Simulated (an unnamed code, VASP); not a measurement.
# SnSe2 in VASP and in the unnamed code

POSCAR

```
SnSe2
1.0
    3.8735452534      0.0000000000      0.0000000000
   -1.9367726267      3.3545885921      0.0000000000
    0.0000000000      0.0000000000     30.0650267632
Sn Se
1 2
Direct
    0.0000000000      0.0000000000      0.2993511388
    0.3333333333      0.6666666667      0.3512948420
    0.6666666667      0.3333333333      0.2474074356
```

Contents of INCAR.step1:

```
PREC = Accurate
ENCUT = 520
ISMEAR = 0
SIGMA = 0.01
LREAL = False
LASPH = True
NELM = 80
LDIPOL = True
IDIPOL = 3
DIPOL = 0.5 0.5 0.299
NBANDS = 20
GGA = PE
ALGO = Normal
EDIFF = 1E-4
LWAVE = True
LCHARG = False
```

File INCAR.step2:

```
PREC = Accurate
ENCUT = 520
EDIFF = 1E-6
ISMEAR = 0
SIGMA = 0.01
LREAL = False
LASPH = True
NELM = 80
ALGO = Normal
ISIF = 2
LWAVE = False
LCHARG = False
LDIPOL = True
IDIPOL = 3
DIPOL = 0.5 0.5 0.299
METAGGA = R2SCAN
LMIXTAU = True
NBANDS = 20
ISTART = 1
```

Contents of KPOINTS:

```
regular mesh
0
Gamma
  12 12 1
```

Input for the unnamed code:

```yaml
crystal:
  lattice:
    - [3.8735452534, 0.0, 0.0]
    - [-1.9367726267, 3.3545885921, 0.0]
    - [0.0, 0.0, 30.0650267632]
  atoms:
    - { symbol: Sn, position: [0.0, 0.0, 0.2993511388] }
    - { symbol: Se, position: [0.3333333333, 0.6666666667, 0.351294842] }
    - { symbol: Se, position: [0.6666666667, 0.3333333333, 0.2474074356] }
  periodic: [true, true, false]
kpoints:
  mp_grid: { grid: [12, 12, 1] }
  band_path:
    path:
      - [0.0, 0.0, 0.0]
      - [0.5, 0.0, 0.0]
      - [0.3333333333, 0.3333333333, 0.0]
      - [0.0, 0.140625, 0.0]
      - [0.0, 0.5, 0.0]
    npoints: 1
hamiltonian:
  xc: r2scan
scf:
  occupations: { method: fixed }
  n_extra_bands: 4
output:
  forces: true
  stress: true
  eigenvalues: true
  write_density: true
  write_potential: true
  elf: true
  volumetric_format: npy
```

Change from the starting cell: hydrostatic strain +1.0%.

Alike in both runs: task single point; functional r2SCAN; k mesh 12 × 12 × 1; no spin polarisation.

|  | VASP | unnamed code |
| --- | --- | --- |
| version | VASP 6.6.1 | unnamed code |
| potentials or method | VASP PAW PBE potentials, release 64 (Sn_d, Se) | plane waves, PAW |
| plane-wave cutoff (eV) | 520 | 500 |
| occupations | gaussian, width 0.01 eV | fixed |
| valence electrons in the cell | 26 | 46 |

The unnamed code gave:

```
gap on the k mesh at the Fermi level (eV) : 1.17
rms of the force components (eV/Å)        : 0.002
```

Problem. Which values does VASP return?

Solution. gap on the k mesh at the Fermi level (eV): 1.17; rms of the force components (eV/Å): 0.004.

VASP's potentials were made for PBE, not for r2SCAN. Atom by atom the forces differ by 0.005 eV/Å (rms over components). VASP's potentials hold 26 valence electrons a cell and the unnamed code's 46, so a difference there can come from the potentials and not from the codes. The unnamed code's warnings: xc potential rough in thin density.

How long it took:

- unnamed code: 14 s of wall time on 2 threads of an AMD EPYC 7R13 (Zen 3), started by `dft run input.yaml --threads 2 --pin off --max-ram 20275MiB --backend cpu --events-out ev --progress --plain --runs-dir out`.

Each time is that of a single run on a shared host, so it is rough. A time includes anything else that the run computed. The unnamed code was a development build.
